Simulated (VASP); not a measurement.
# Ir (P6_3/mmc) in VASP: a series of runs

The runs below take Ir through single point, with PBEsol.

Program: VASP 6.6.1. These are calculated values, not measurements. Logs are shortened: lines on timing, memory, paths and dates and some standing lists are left out, and cuts for length are marked.

**1. The cell of the first run**

It takes space group P6_3/mmc (No. 194, hexagonal). The conventional cell has a = 2.719 Å, b = 2.719 Å, c = 4.408 Å, α = 90.00°, β = 90.00°, γ = 120.00°. Ir (site symmetry -6m2) has 12 Ir at 2.71 to 2.72 Å within 3.6 Å.

This isn't the form of Ir at room conditions, which is fcc.

**2. Single point, PBEsol**

The input, INCAR:

```
PREC = Accurate
ENCUT = 560
EDIFF = 1E-6
ISMEAR = 0
SIGMA = 0.1
LREAL = F
LASPH = T
NELM = 120
ALGO = Normal
ISIF = 2
LWAVE = F
LCHARG = F
GGA = PS
NBANDS = 24
GGA_COMPAT = F
```

The input, KPOINTS:

```
regular mesh
0
Gamma
  18 18 10
```

The input, POSCAR:

```
Ir
1.0
    2.7190233390      0.0000000000      0.0000000000
   -1.3595116695      2.3547432851      0.0000000000
    0.0000000000      0.0000000000      4.4079851960
Ir
2
Direct
    0.3333333333      0.6666666667      0.2500000000
    0.6666666667      0.3333333333      0.7500000000
```

Potentials or basis: VASP PAW PBE potentials, release 64 (Ir_sv_GW).

The run is started by

```console
$ cat potpaw_PBE.64/Ir_sv_GW/POTCAR > POTCAR
$ mpirun -np 1 vasp_std > vasp.out
```

OUTCAR:

```text
PREC = Accurate
   ENCUT = 560
   EDIFF = 1E-6
   ISMEAR = 0
   LREAL = F
   LASPH = T
   NELM = 120
   ISIF = 2
   GGA = PS

 ion  position               nearest neighbor table
   1  0.333  0.667  0.250-   2 2.71   2 2.71   2 2.71   2 2.71   2 2.71   2 2.71
   2  0.667  0.333  0.750-   1 2.71   1 2.71   1 2.71   1 2.71   1 2.71   1 2.71

  LATTYP: Found a hexagonal cell.
 ALAT       =     2.7190233390
 C/A-ratio  =     1.6211648987

  Lattice vectors:

 A1 = (   2.7190233390,   0.0000000000,   0.0000000000)
 A2 = (  -1.3595116695,   2.3547432851,   0.0000000000)
 A3 = (   0.0000000000,   0.0000000000,   4.4079851960)

Analysis of symmetry for initial positions (statically):
=====================================================================
 Subroutine PRICEL returns:
 Original cell was already a primitive cell.

 Routine SETGRP: Setting up the symmetry group for a
 hexagonal supercell.

 Subroutine GETGRP returns: Found 24 space group operations
 (whereof 12 operations were pure point group operations)
 out of a pool of 24 trial point group operations.

The static configuration has the point symmetry D_3d.
 The point group associated with its full space group is D_6h.

Analysis of symmetry for dynamics (positions and initial velocities):
=====================================================================
 Subroutine PRICEL returns:
 Original cell was already a primitive cell.

 Routine SETGRP: Setting up the symmetry group for a
 hexagonal supercell.

 Subroutine GETGRP returns: Found 24 space group operations
 (whereof 12 operations were pure point group operations)
 out of a pool of 24 trial point group operations.

The dynamic configuration has the point symmetry D_3d.
 The point group associated with its full space group is D_6h.

 Subroutine INISYM returns: Found 24 space group operations
 (whereof 12 operations are pure point group operations),
 and found     1 'primitive' translations

----------------------------------------------------------------------------------------

                                     Primitive cell

  volume of cell :      28.2226

  direct lattice vectors                    reciprocal lattice vectors
     2.719023339  0.000000000  0.000000000     0.367779116  0.212337372  0.000000000
    -1.359511670  2.354743285  0.000000000     0.000000000  0.424674743  0.000000000
     0.000000000  0.000000000  4.407985196     0.000000000  0.000000000  0.226861016

  length of vectors
     2.719023339  2.719023339  4.407985196     0.424674743  0.424674743  0.226861016

  position of ions in fractional coordinates (direct lattice)
     0.333333333  0.666666667  0.250000000
     0.666666667  0.333333333  0.750000000

  ion indices of the primitive-cell ions
   primitive index   ion index
                 1           1
                 2           2

----------------------------------------------------------------------------------------

 KPOINTS: regular mesh

Automatic generation of k-mesh.
 Grid dimensions read from file:
 generate k-points for:   18   18   10

 Generating k-lattice:

  Cartesian coordinates                     Fractional coordinates (reciprocal lattice)
     0.020432173  0.011796521  0.000000000     0.055555556  0.000000000  0.000000000
     0.000000000  0.023593041  0.000000000     0.000000000  0.055555556  0.000000000
     0.000000000  0.000000000  0.022686102     0.000000000  0.000000000  0.100000000

  Length of vectors
     0.023593041  0.023593041  0.022686102

  Shift w.r.t. Gamma in fractional coordinates (k-lattice)
     0.000000000  0.000000000  0.000000000

 Subroutine IBZKPT returns following result:
 ===========================================

 Found    222 irreducible k-points:

 Following reciprocal coordinates:
            Coordinates               Weight
  0.000000  0.000000  0.000000      1.000000
  0.055556 -0.000000  0.000000      6.000000
  0.111111 -0.000000  0.000000      6.000000
  0.166667  0.000000  0.000000      6.000000
  0.222222 -0.000000  0.000000      6.000000
  0.277778 -0.000000  0.000000      6.000000
[... 16 lines left out ...]
  0.333333  0.111111  0.000000     12.000000
  0.388889  0.111111  0.000000     12.000000
 [... further k-points ...]
   k-points           NKPTS =    222   k-points in BZ     NKDIM =    222   number of bands    NBANDS=     24
   number of dos      NEDOS =    301   number of ions     NIONS =      2
   total plane-waves  NPLWV =  20736
   dimension x,y,z NGX =    24 NGY =   24 NGZ =   36
   dimension x,y,z NGXF=    48 NGYF=   48 NGZF=   72
   ions per type =               2
   NGX,Y,Z   is equivalent  to a cutoff of  14.67, 14.67, 13.58 a.u.
   NGXF,Y,Z  is equivalent  to a cutoff of  29.35, 29.35, 27.15 a.u.
 SYSTEM =  unknown system
   PREC   = accura    normal or accurate (medium, high low for compatibility)
   ISTART =      0    job   : 0-new  1-cont  2-samecut
   ICHARG =      2    charge: 1-file 2-atom 10-const
   ISPIN  =      1    spin polarized calculation?
   LNONCOLLINEAR =      F non collinear calculations
   LSORBIT =      F    spin-orbit coupling
   LASPH  =      T    aspherical Exc in radial PAW
   ENCUT  =  560.0 eV  41.16 Ry    6.42 a.u.   5.25  5.25  8.51*2*pi/ulx,y,z
   NELM   =    120;   NELMIN=  2; NELMDL= -5     # of ELM steps
   EDIFF  = 0.1E-05   stopping-criterion for ELM
   LREAL  =      F    real-space projection
   EDIFFG = 0.1E-04   stopping-criterion for IOM
   NSW    =      0    number of steps for IOM
   IBRION =     -1    ionic relax: 0-MD 1-quasi-New 2-CG
   NFREE  =      0    steps in history (QN), initial steepest desc. (CG)
   ISIF   =      2    stress and relaxation
   ISYM   =      2    0-nonsym 1-usesym 2-fastsym
   POTIM  = 0.5000    time-step for ionic-motion
   TEBEG  =    0.0;   TEEND  =   0.0 temperature during run
   PSTRESS=    0.0 pullay stress
   NELECT =      34.0000    total number of electrons
   NUPDOWN=      -1.0000    fix difference up-down
   EMIN   =  10.00;   EMAX   =-10.00  energy-range for DOS
   EFERMI =   0.00;   METHOD = LEGACY
   ISMEAR =     0;   SIGMA  =   0.10  broadening in eV -4-tet -1-fermi 0-gaus
   EFERMI_NEDOS =   21; number of points for ismear=-14 and -15
   IALGO  =     38    algorithm
   IMIX   =      4    mixing-type and parameters
     AMIX     =   0.40;   BMIX     =  1.00
     AMIX_MAG =   1.60;   BMIX_MAG =  1.00
  volume/ion in A,a.u.               =      14.11        95.23
  Fermi-wavevector in a.u.,A,eV,Ry     =   1.741950  3.291807 41.285362  3.034389
  Thomas-Fermi vector in A             =   2.814308
   LORBIT       =      0    0 simple, 1 ext, 2 COOP (PROOUT), +10 PAW based schemes
   GGA     = PS    functional components
   LHFCALC =     F    Hartree Fock is set to
   AEXX    =    0.0000 exact exchange contribution
   IVDW    =     0    specifies the selected vdW correction
   LEPSILON=     F    determine dielectric tensor
   LRPA    =     F    only Hartree local field effects (RPA)
 non-spin polarized calculation
 Gauss-broadening in eV      SIGMA  =   0.10
  energy-cutoff  :      560.00
  volume of cell :       28.22
 maximum number of plane-waves:       867
 NGX is ok and might be reduce to    24
   NGX = 11   NGY = 11   NGZ = 17

 number of electron      34.0000000 magnetization

 Free energy of the ion-electron system (eV)
  ---------------------------------------------------
  ext. energy  EPLUGINS =         0.00000000
  ---------------------------------------------------
  free energy    TOTEN  =       -20.64951833 eV

  energy without entropy =      -20.63954976  energy(sigma->0) =      -20.64453405

 E-fermi :  12.9166     XC(G=0): -14.7213

 val. band max:       12.9153010507   @ k =   0.3889  -0.0000   0.0000
 cond. band min:      12.9335666378   @ k =   0.3889   0.1667   0.1000
 fundamental gap:      0.0182655871
 Fermi energy:        12.9165741305

 k-point     1 :       0.0000    0.0000    0.0000
  band No.  band energies     occupation
      1     -80.2291      2.00000
      2     -80.1613      2.00000
      3     -37.4283      2.00000
      4     -36.7246      2.00000
      5     -36.7246      2.00000
      6     -36.6178      2.00000
[... 16 lines left out ...]
     23      28.5424      0.00000
     24      29.6631      0.00000

 k-point     2 :       0.0556   -0.0000    0.0000
  band No.  band energies     occupation
      1     -80.2273      2.00000
      2     -80.1603      2.00000
      3     -37.4205      2.00000
      4     -36.7423      2.00000
      5     -36.7302      2.00000
      6     -36.6260      2.00000
[... 16 lines left out ...]
     23      28.7054      0.00000
     24      29.8726      0.00000

 k-point     3 :       0.1111   -0.0000    0.0000
  band No.  band energies     occupation
      1     -80.2223      2.00000
      2     -80.1581      2.00000
      3     -37.3979      2.00000
      4     -36.7942      2.00000
      5     -36.7470      2.00000
      6     -36.6794      2.00000
[... 16 lines left out ...]
     23      29.1374      0.00000
     24      30.4068      0.00000

 k-point     4 :       0.1667    0.0000    0.0000
  band No.  band energies     occupation
      1     -80.2147      2.00000
      2     -80.1547      2.00000
      3     -37.3617      2.00000
      4     -36.8734      2.00000
      5     -36.7721      2.00000
      6     -36.7607      2.00000
[... 16 lines left out ...]
     23      29.4548      0.00000
     24      30.3710      0.00000

 k-point     5 :       0.2222   -0.0000    0.0000
  band No.  band energies     occupation
      1     -80.2047      2.00000
      2     -80.1506      2.00000
      3     -37.3144      2.00000
      4     -36.9705      2.00000
      5     -36.8581      2.00000
      6     -36.8019      2.00000
[... 16 lines left out ...]
     23      28.7837      0.00000
     24      29.4606      0.00000

 k-point     6 :       0.2778   -0.0000    0.0000
  band No.  band energies     occupation
      1     -80.1939      2.00000
      2     -80.1467      2.00000
      3     -37.2588      2.00000
      4     -37.0734      2.00000
      5     -36.9599      2.00000
      6     -36.8334      2.00000
[... 16 lines left out ...]
     23      27.8637      0.00000
     24      27.9770      0.00000
[... 379 lines left out ...]
 k-point    21 :       0.2222    0.1111    0.0000
  band No.  band energies     occupation
      1     -80.1905      2.00000
      2     -80.1456      2.00000
      3     -37.2408      2.00000
      4     -37.0713      2.00000
      5     -37.0026      2.00000
      6     -36.8361      2.00000
[... 16 lines left out ...]
     23      26.3180      0.00000
     24      28.2019      0.00000

 k-point    22 :       0.2778    0.1111    0.0000
  band No.  band energies     occupation
      1     -80.1802      2.00000
      2     -80.1429      2.00000
      3     -37.1828      2.00000
      4     -37.1605      2.00000
      5     -37.0709      2.00000
      6     -36.8788      2.00000
[... 16 lines left out ...]
     23      24.9693      0.00000
     24      27.5120      0.00000

 k-point    23 :       0.3333    0.1111    0.0000
  band No.  band energies     occupation
      1     -80.1711      2.00000
      2     -80.1418      2.00000
      3     -37.2339      2.00000
      4     -37.1268      2.00000
      5     -37.1261      2.00000
      6     -36.9134      2.00000
[... 16 lines left out ...]
     23      23.6942      0.00000
     24      27.0031      0.00000

 k-point    24 :       0.3889    0.1111    0.0000
  band No.  band energies     occupation
      1     -80.1643      2.00000
      2     -80.1418      2.00000
      3     -37.2813      2.00000
      4     -37.1617      2.00000
      5     -37.0818      2.00000
      6     -36.9357      2.00000
[... 16 lines left out ...]
     23      23.4920      0.00000
     24      26.1257      0.00000

 [... further k-points ...]

------------------------ aborting loop because EDIFF is reached ----------------------------------------

  FORCE on cell =-STRESS in cart. coord.  units (eV):
  Direction    XX          YY          ZZ          XY          YZ          ZX
  --------------------------------------------------------------------------------------
  -------------------------------------------------------------------------------------
  Total       -0.3176553     -0.3176553     -0.3190166     -0.0000000     -0.0000000     -0.0000000
  in kB      -18.0330852    -18.0330852    -18.1103675     -0.0000000     -0.0000000     -0.0000000
  external PRESSURE =     -18.0588460 kB  Pullay stress =       0.0000000 kB

 VOLUME and BASIS-vectors are now :
 -----------------------------------------------------------------------------
  energy-cutoff  :      560.00
  volume of cell :       28.22
      direct lattice vectors                 reciprocal lattice vectors
     2.719023339  0.000000000  0.000000000     0.367779116  0.212337372  0.000000000
    -1.359511670  2.354743285  0.000000000     0.000000000  0.424674743  0.000000000
     0.000000000  0.000000000  4.407985196     0.000000000  0.000000000  0.226861016

 POSITION                                       TOTAL-FORCE (eV/Angst)
 -----------------------------------------------------------------------------------
     -0.00000      1.56983      1.10200        -0.000000      0.000000      0.000000
      1.35951      0.78491      3.30599         0.000000     -0.000000      0.000000
 -----------------------------------------------------------------------------------
    total drift:                               -0.000001      0.000000     -0.000000

  FREE ENERGIE OF THE ION-ELECTRON SYSTEM (eV)
  ---------------------------------------------------
  free  energy   TOTEN  =       -20.6495183346 eV

  energy  without entropy=      -20.6395497588  energy(sigma->0) =      -20.64453405
```

Run time: 57 s. Hardware: 1 thread of Intel Xeon Platinum 8559C (Emerald Rapids), shared host; peak memory 0.27 GiB.

What came out:

| Item | Value |
| --- | --- |
| Free energy | -20.6495 eV |
| Pressure | -1.8 GPa |
| Band gap on the k mesh | zero (bands 17 and 18 overlap by 3.38 eV) |

Levels at points of the mesh, in eV from the Fermi level:
| k point | band 14 | band 15 | band 16 | band 17 | band 18 | band 19 | band 20 | band 21 |
| --- | --- | --- | --- | --- | --- | --- | --- | --- |
| (0.00, 0.00, 0.00) | -3.23 | -3.23 | -2.42 | -2.42 | -0.88 | 0.27 | 0.27 | 7.07 |
| (0.50, 0.00, 0.00) | -3.52 | -3.03 | 0.72 | 0.99 | 1.15 | 2.97 | 4.42 | 8.14 |
| (0.00, 0.00, 0.50) | -4.01 | -4.01 | -4.01 | -0.48 | -0.48 | -0.48 | -0.48 | 13.11 |
| (0.50, 0.00, 0.50) | -2.17 | -1.02 | -1.02 | 0.97 | 0.97 | 2.01 | 2.01 | 7.66 |

Caveat: the PAW data sets were made with another functional, which shifts forces and pressure a little; spin-orbit coupling is left out, which moves the levels of the heavy elements.

(Continued in part 2 of 2.)

The gap in the log of VASP goes by the Fermi energy; the results here count the filled bands.